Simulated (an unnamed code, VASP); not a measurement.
Two plane-wave programs on Ge

```xyz
12
Lattice="6.1603 0.0000 0.0000 0.0000 6.1603 0.0000 0.0000 0.0000 7.4704" Properties=species:S:1:pos:R:3 pbc="T T T"
Ge    0.5221    0.5221    7.4704
Ge    2.5580    3.6023    5.6028
Ge    5.6382    5.6382    3.7352
Ge    3.6023    2.5580    1.8676
Ge    1.0388    2.2993    1.8195
Ge    0.7809    4.1190    7.4223
Ge    5.1215    3.8610    5.5547
Ge    5.3795    2.0414    3.6871
Ge    4.1190    0.7809    0.0481
Ge    3.8610    5.1215    1.9157
Ge    2.0414    5.3795    3.7833
Ge    2.2993    1.0388    5.6509
```

Alike in both runs: functional BLYP; k mesh 3 × 3 × 3; occupations fermi-dirac, width 0.05 eV; no spin polarisation.

The unnamed code relaxed the structure, and its values are those at the end. VASP's run is a single point on that final structure, the one shown.

```csv
,VASP,unnamed code
version,VASP 6.6.1,unnamed code
potentials or method,"VASP PAW PBE potentials, release 64 (Ge_d)","plane waves (420 eV) with PAW, scalar-relativistic"
plane-wave cutoff (eV),520,420
valence electrons in the cell,168,168
```

|  | VASP | unnamed code | unnamed code less VASP |
| --- | --- | --- | --- |
| pressure (GPa) | 0.1 | 0.0 | -0.08 |

VASP's potentials were made for PBE, not for BLYP. The functional is the same, so the differences come from potentials, cutoffs and numerics.

How long it took:

- unnamed code: 29 s of wall time on 4 threads of an Arm Neoverse V1, started by `dft run input.yaml --threads 4 --pin off --max-ram 8192MiB --backend cpu --events-out ev --progress --plain --runs-dir out`.

Each time is that of a single run on a host shared with other jobs, which can slow it. The unnamed code's time covers its whole relaxation, of 7 steps. The unnamed code was a development build. These times show the scale of the cost.
